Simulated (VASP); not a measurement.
# Zr7O16 (a cell with a defect) in VASP: relaxation of the atoms with PBE+D3(BJ)

Aim: the relaxation of the atoms of Zr7O16 (a cell with a defect) with PBE+D3(BJ).

Program: VASP 6.6.1. These are calculated values, not measurements. Logs are shortened: lines on timing, memory, paths and dates and some standing lists are left out, and cuts for length are marked.

### Step 1. The cell of the first run

The cell holds a defect, 23 atoms: a = 7.163 Å, b = 7.163 Å, c = 7.163 Å, α = 60.00°, β = 60.00°, γ = 60.00°.

### Step 2. Relaxation of the atoms, PBE+D3(BJ)

The input, INCAR:

```
SYSTEM = Zr7O16
PREC = Accurate ; ENCUT = 520
EDIFF = 1E-7 ; ISMEAR = -1
SIGMA = 0.02 ; LREAL = .False.
LASPH = .True. ; NELM = 120
ALGO = Normal ; ISIF = 2
LWAVE = .False. ; LCHARG = .False.
GGA = PE ; IVDW = 12
IBRION = 2 ; NSW = 80
EDIFFG = -0.03 ; GGA_COMPAT = .False.
NELMIN = 4
```

The input, KPOINTS:

```
Automatic mesh
0
Gamma
  3 3 3
  0 0 0
```

The input, POSCAR:

```
Zr7O16
1.0
    0.0000000000      5.0650000000      5.0650000000
    5.0650000000      0.0000000000      5.0650000000
    5.0650000000      5.0650000000      0.0000000000
Zr O
7 16
Direct
    0.5000000000      0.0000000000      0.0000000000
    0.0000000000      0.0000000000      0.5000000000
    0.0000000000      0.5000000000      0.0000000000
    0.0000000000      0.5000000000      0.5000000000
    0.5000000000      0.0000000000      0.5000000000
    0.5000000000      0.5000000000      0.0000000000
    0.5000000000      0.5000000000      0.5000000000
    0.1250000000      0.1250000000      0.1250000000
    0.3750000000      0.3750000000      0.3750000000
    0.1250000000      0.1250000000      0.6250000000
    0.3750000000      0.3750000000      0.8750000000
    0.1250000000      0.6250000000      0.1250000000
    0.3750000000      0.8750000000      0.3750000000
    0.1250000000      0.6250000000      0.6250000000
    0.3750000000      0.8750000000      0.8750000000
    0.6250000000      0.1250000000      0.1250000000
    0.8750000000      0.3750000000      0.3750000000
    0.6250000000      0.1250000000      0.6250000000
    0.8750000000      0.3750000000      0.8750000000
    0.6250000000      0.6250000000      0.1250000000
    0.8750000000      0.8750000000      0.3750000000
    0.6250000000      0.6250000000      0.6250000000
    0.8750000000      0.8750000000      0.8750000000
```

Potentials or basis: VASP PAW PBE potentials, release 64 (Zr_sv, O).

Command:

```sh
$ cat potpaw_PBE.64/Zr_sv/POTCAR potpaw_PBE.64/O/POTCAR > POTCAR
$ mpirun -np 1 vasp_std > vasp.out
```

OUTCAR:

```text
SYSTEM = Zr7O16
   PREC = Accurate
   ENCUT = 520
   EDIFF = 1E-7
   ISMEAR = -1
   LREAL = .False.
   LASPH = .True.
   NELM = 120
   ISIF = 2
   GGA = PE
   IVDW = 12
   IBRION = 2
   NSW = 80
   EDIFFG = -0.03
   NELMIN = 4
 IVDW          = 12

 ion  position               nearest neighbor table
   1  0.500  0.000  0.000-   8 2.19  11 2.19  13 2.19  18 2.19  20 2.19  23 2.19  16 2.19  15 2.19
                             5 3.58   6 3.58   2 3.58   5 3.58   7 3.58   3 3.58   6 3.58   7 3.58
   2  0.000  0.000  0.500-   8 2.19  13 2.19  14 2.19  17 2.19  18 2.19  23 2.19  21 2.19  10 2.19
                             4 3.58   5 3.58   1 3.58   3 3.58   3 3.58   4 3.58   7 3.58   1 3.58
   3  0.000  0.500  0.000-   8 2.19  11 2.19  14 2.19  17 2.19  20 2.19  23 2.19  12 2.19  19 2.19
                             4 3.58   6 3.58   2 3.58   4 3.58   7 3.58   1 3.58   2 3.58   1 3.58
   4  0.000  0.500  0.500-   9 2.19  10 2.19  12 2.19  19 2.19  21 2.19  22 2.19  17 2.19  14 2.19
                             7 3.58   2 3.58   3 3.58   3 3.58   6 3.58   2 3.58   5 3.58   5 3.58
   5  0.500  0.000  0.500-   9 2.19  10 2.19  15 2.19  16 2.19  21 2.19  22 2.19  13 2.19  18 2.19
                             7 3.58   1 3.58   2 3.58   1 3.58   6 3.58   4 3.58   6 3.58   7 3.58
   6  0.500  0.500  0.000-   9 2.19  12 2.19  15 2.19  16 2.19  19 2.19  22 2.19  20 2.19  11 2.19
                             7 3.58   1 3.58   3 3.58   4 3.58   5 3.58   7 3.58   1 3.58   5 3.58
   7  0.500  0.500  0.500-  11 2.19  13 2.19  14 2.19  17 2.19  18 2.19  20 2.19   9 2.19  22 2.19
                             6 3.58   4 3.58   5 3.58   1 3.58   3 3.58   6 3.58   1 3.58   2 3.58
   8  0.125  0.125  0.125-   1 2.19   2 2.19   3 2.19
   9  0.375  0.375  0.375-   4 2.19   5 2.19   6 2.19   7 2.19
  10  0.125  0.125  0.625-   4 2.19   5 2.19   2 2.19
  11  0.375  0.375  0.875-   1 2.19   3 2.19   7 2.19   6 2.19
  12  0.125  0.625  0.125-   4 2.19   6 2.19   3 2.19
  13  0.375  0.875  0.375-   1 2.19   2 2.19   7 2.19   5 2.19
  14  0.125  0.625  0.625-   2 2.19   3 2.19   7 2.19   4 2.19
  15  0.375  0.875  0.875-   5 2.19   6 2.19   1 2.19
  16  0.625  0.125  0.125-   5 2.19   6 2.19   1 2.19
  17  0.875  0.375  0.375-   2 2.19   3 2.19   7 2.19   4 2.19
  18  0.625  0.125  0.625-   1 2.19   2 2.19   7 2.19   5 2.19
  19  0.875  0.375  0.875-   4 2.19   6 2.19   3 2.19
  20  0.625  0.625  0.125-   1 2.19   3 2.19   7 2.19   6 2.19
  21  0.875  0.875  0.375-   4 2.19   5 2.19   2 2.19
  22  0.625  0.625  0.625-   4 2.19   5 2.19   6 2.19   7 2.19
  23  0.875  0.875  0.875-   1 2.19   2 2.19   3 2.19

  LATTYP: Found a face centered cubic cell.
 ALAT       =    10.1300000000

  Lattice vectors:

 A1 = (   0.0000000000,   5.0650000000,   5.0650000000)
 A2 = (   5.0650000000,   0.0000000000,   5.0650000000)
 A3 = (   5.0650000000,   5.0650000000,   0.0000000000)

Analysis of symmetry for initial positions (statically):
=====================================================================
 Subroutine PRICEL returns:
 Original cell was already a primitive cell.

 Routine SETGRP: Setting up the symmetry group for a
 face centered cubic supercell.

 Subroutine GETGRP returns: Found 48 space group operations
 (whereof 48 operations were pure point group operations)
 out of a pool of 48 trial point group operations.

The static configuration has the point symmetry O_h .

Analysis of symmetry for dynamics (positions and initial velocities):
=====================================================================
 Subroutine PRICEL returns:
 Original cell was already a primitive cell.

 Routine SETGRP: Setting up the symmetry group for a
 face centered cubic supercell.

 Subroutine GETGRP returns: Found 48 space group operations
 (whereof 48 operations were pure point group operations)
 out of a pool of 48 trial point group operations.

The dynamic configuration has the point symmetry O_h .

 Subroutine INISYM returns: Found 48 space group operations
 (whereof 48 operations are pure point group operations),
 and found     1 'primitive' translations

----------------------------------------------------------------------------------------

                                     Primitive cell

  volume of cell :     259.8773

  direct lattice vectors                    reciprocal lattice vectors
     0.000000000  5.065000000  5.065000000    -0.098716683  0.098716683  0.098716683
     5.065000000  0.000000000  5.065000000     0.098716683 -0.098716683  0.098716683
     5.065000000  5.065000000  0.000000000     0.098716683  0.098716683 -0.098716683

  length of vectors
     7.162991693  7.162991693  7.162991693     0.170982311  0.170982311  0.170982311

  position of ions in fractional coordinates (direct lattice)
     0.500000000  0.000000000  0.000000000
     0.000000000  0.000000000  0.500000000
     0.000000000  0.500000000  0.000000000
     0.000000000  0.500000000  0.500000000
     0.500000000  0.000000000  0.500000000
     0.500000000  0.500000000  0.000000000
[... 15 lines left out ...]
     0.625000000  0.625000000  0.625000000
     0.875000000  0.875000000  0.875000000

  ion indices of the primitive-cell ions
   primitive index   ion index
                 1           1
                 2           2
                 3           3
                 4           4
                 5           5
                 6           6
[... 15 lines left out ...]
                22          22
                23          23

----------------------------------------------------------------------------------------

 KPOINTS: Automatic mesh

Automatic generation of k-mesh.
 Grid dimensions read from file:
 generate k-points for:    3    3    3

 Generating k-lattice:

  Cartesian coordinates                     Fractional coordinates (reciprocal lattice)
    -0.032905561  0.032905561  0.032905561     0.333333333  0.000000000  0.000000000
     0.032905561 -0.032905561  0.032905561     0.000000000  0.333333333  0.000000000
     0.032905561  0.032905561 -0.032905561     0.000000000  0.000000000  0.333333333

  Length of vectors
     0.056994104  0.056994104  0.056994104

  Shift w.r.t. Gamma in fractional coordinates (k-lattice)
     0.000000000  0.000000000  0.000000000

 Subroutine IBZKPT returns following result:
 ===========================================

 Found      4 irreducible k-points:

 Following reciprocal coordinates:
            Coordinates               Weight
  0.000000  0.000000  0.000000      1.000000
  0.333333  0.000000  0.000000      8.000000
  0.333333  0.333333  0.000000      6.000000
 -0.333333  0.333333  0.000000     12.000000
   k-points           NKPTS =      4   k-points in BZ     NKDIM =      4   number of bands    NBANDS=    108
   number of dos      NEDOS =    301   number of ions     NIONS =     23
   total plane-waves  NPLWV = 157464
   dimension x,y,z NGX =    54 NGY =   54 NGZ =   54
   dimension x,y,z NGXF=   108 NGYF=  108 NGZF=  108
   ions per type =               7  16
   NGX,Y,Z   is equivalent  to a cutoff of  12.53, 12.53, 12.53 a.u.
   NGXF,Y,Z  is equivalent  to a cutoff of  25.07, 25.07, 25.07 a.u.
 SYSTEM =  Zr7O16
   PREC   = accura    normal or accurate (medium, high low for compatibility)
   ISTART =      0    job   : 0-new  1-cont  2-samecut
   ICHARG =      2    charge: 1-file 2-atom 10-const
   ISPIN  =      1    spin polarized calculation?
   LNONCOLLINEAR =      F non collinear calculations
   LSORBIT =      F    spin-orbit coupling
   LASPH  =      T    aspherical Exc in radial PAW
   ENCUT  =  520.0 eV  38.22 Ry    6.18 a.u.  13.32 13.32 13.32*2*pi/ulx,y,z
   NELM   =    120;   NELMIN=  4; NELMDL= -5     # of ELM steps
   EDIFF  = 0.1E-06   stopping-criterion for ELM
   LREAL  =      F    real-space projection
   EDIFFG = -.3E-01   stopping-criterion for IOM
   NSW    =     80    number of steps for IOM
   IBRION =      2    ionic relax: 0-MD 1-quasi-New 2-CG
   NFREE  =      1    steps in history (QN), initial steepest desc. (CG)
   ISIF   =      2    stress and relaxation
   ISYM   =      2    0-nonsym 1-usesym 2-fastsym
   POTIM  = 0.5000    time-step for ionic-motion
   TEBEG  =    0.0;   TEEND  =   0.0 temperature during run
   PSTRESS=    0.0 pullay stress
   NELECT =     180.0000    total number of electrons
   NUPDOWN=      -1.0000    fix difference up-down
   EMIN   =  10.00;   EMAX   =-10.00  energy-range for DOS
   EFERMI =   0.00;   METHOD = LEGACY
   ISMEAR =    -1;   SIGMA  =   0.02  broadening in eV -4-tet -1-fermi 0-gaus
   EFERMI_NEDOS =   21; number of points for ismear=-14 and -15
   IALGO  =     38    algorithm
   IMIX   =      4    mixing-type and parameters
     AMIX     =   0.40;   BMIX     =  1.00
     AMIX_MAG =   1.60;   BMIX_MAG =  1.00
  volume/ion in A,a.u.               =      11.30        76.25
  Fermi-wavevector in a.u.,A,eV,Ry     =   1.448470  2.737212 28.545918  2.098066
  Thomas-Fermi vector in A             =   2.566307
   LORBIT       =      0    0 simple, 1 ext, 2 COOP (PROOUT), +10 PAW based schemes
   GGA     = PE    functional components
   LHFCALC =     F    Hartree Fock is set to
   AEXX    =    0.0000 exact exchange contribution
   IVDW    =    12    specifies the selected vdW correction
   LEPSILON=     F    determine dielectric tensor
   LRPA    =     F    only Hartree local field effects (RPA)
 conjugate gradient relaxation of ions
 non-spin polarized calculation
  energy-cutoff  :      520.00
  volume of cell :      259.88
 maximum number of plane-waves:      7005
 NGX is ok and might be reduce to    54
   NGX = 27   NGY = 27   NGZ = 27

--------------------------------------- Ionic step        1  -------------------------------------------

 number of electron     179.9999937 magnetization

 Free energy of the ion-electron system (eV)
  ---------------------------------------------------
  ext. energy  EPLUGINS =         0.00000000
  ---------------------------------------------------
  free energy    TOTEN  =      -203.53460531 eV

  energy without entropy =     -203.49529286  energy(sigma->0) =     -203.51494909

------------------------ aborting loop because EDIFF is reached ----------------------------------------

 Edisp (eV)   -5.42270

 E8    (eV) :    -2.2705
[... 296 lines left out ...]
--------------------------------------- Ionic step        6  -------------------------------------------

 number of electron     180.0000003 magnetization

 Free energy of the ion-electron system (eV)
  ---------------------------------------------------
  ext. energy  EPLUGINS =         0.00000000
  ---------------------------------------------------
  free energy    TOTEN  =      -203.88343733 eV

  energy without entropy =     -203.85679002  energy(sigma->0) =     -203.87011367

 E-fermi :   5.6278     XC(G=0): -11.3771

 val. band max:        5.5924122928   @ k =  -0.3333   0.3333   0.0000
 cond. band min:       5.6298288364   @ k =   0.3333   0.3333   0.0000
 fundamental gap:      0.0374165436
 Fermi energy:         5.6277582318

 k-point     1 :       0.0000    0.0000    0.0000
  band No.  band energies     occupation
      1     -41.9474      2.00000
      2     -41.8845      2.00000
      3     -41.8579      2.00000
      4     -41.8579      2.00000
      5     -41.8579      2.00000
      6     -41.8405      2.00000
[... 94 lines left out ...]
    101      10.4650      0.00000
    102      10.4650      0.00000

 k-point     2 :       0.3333    0.0000    0.0000
  band No.  band energies     occupation
      1     -41.9436      2.00000
      2     -41.8801      2.00000
      3     -41.8663      2.00000
      4     -41.8536      2.00000
      5     -41.8536      2.00000
      6     -41.8449      2.00000
[... 94 lines left out ...]
    101      10.5156      0.00000
    102      10.5560      0.00000

 k-point     3 :       0.3333    0.3333    0.0000
  band No.  band energies     occupation
      1     -41.9424      2.00000
      2     -41.8791      2.00000
      3     -41.8580      2.00000
      4     -41.8580      2.00000
      5     -41.8580      2.00000
      6     -41.8510      2.00000
[... 94 lines left out ...]
    101      10.5829      0.00000
    102      10.6671      0.00000

 k-point     4 :      -0.3333    0.3333    0.0000
  band No.  band energies     occupation
      1     -41.9411      2.00000
      2     -41.8718      2.00000
      3     -41.8712      2.00000
      4     -41.8569      2.00000
      5     -41.8537      2.00000
      6     -41.8475      2.00000
[... 94 lines left out ...]
    101      10.6480      0.00000
    102      10.6681      0.00000
 [bands above 102 left out]

------------------------ aborting loop because EDIFF is reached ----------------------------------------

 Edisp (eV)   -5.42188

 E8    (eV) :    -2.2702
[... 46 lines left out ...]
  FREE ENERGIE OF THE ION-ELECTRON SYSTEM (eV)
  ---------------------------------------------------
  free  energy   TOTEN  =      -209.3053174992 eV

  energy  without entropy=     -209.2786701875  energy(sigma->0) =     -209.29199384

 reached required accuracy - stopping structural energy minimisation
```

Run time: 22 min. Hardware: 1 thread of Oxide Virtual Turin-like, shared host; peak memory 0.44 GiB.

What came out:

```yaml
Free_energy: -209.3053 eV
Energy_gained_by_relaxing: 15.1 meV/atom
Ionic_steps: 6
Pressure_after_relaxing: 5.2 GPa
Band_gap_on_the_k_mesh: zero (bands 90 and 91 overlap by 0.40 eV)
Dispersion_energy_per_atom: -0.236 eV
```

The path:
| step | energy change (eV) | largest force (eV/Å) | pressure (GPa) |
| --- | --- | --- | --- |
| 1 | 0.0000 | 0.8225 | 1.17 |
| 2 | -0.2172 | 0.4748 | 2.68 |
| 3 | -0.3417 | 0.1909 | 5.04 |
| 4 | -0.3418 | 0.1909 | 5.12 |
| 5 | -0.3461 | 0.1063 | 5.18 |
| 6 | -0.3480 | 0.0013 | 5.15 |

Final structure:
```
Zr O
1.0
     0.00000    5.06500    5.06500
     5.06500    0.00000    5.06500
     5.06500    5.06500    0.00000
Zr O
7 16
Direct
  0.50000 0.00000 0.00000
  0.00000 0.00000 0.50000
  0.00000 0.50000 0.00000
  0.00000 0.50000 0.50000
  0.50000 0.00000 0.50000
  0.50000 0.50000 0.00000
  0.50000 0.50000 0.50000
  0.13075 0.13075 0.13075
  0.37666 0.37666 0.37666
  0.13075 0.13075 0.60776
  0.37666 0.37666 0.87003
  0.13075 0.60776 0.13075
  0.37666 0.87003 0.37666
  0.12997 0.62334 0.62334
  0.39224 0.86925 0.86925
  0.60776 0.13075 0.13075
  0.87003 0.37666 0.37666
  0.62334 0.12997 0.62334
  0.86925 0.39224 0.86925
  0.62334 0.62334 0.12997
  0.86925 0.86925 0.39224
  0.62334 0.62334 0.62334
  0.86925 0.86925 0.86925
```

The gap in the log of VASP goes by the Fermi energy; the results here count the filled bands.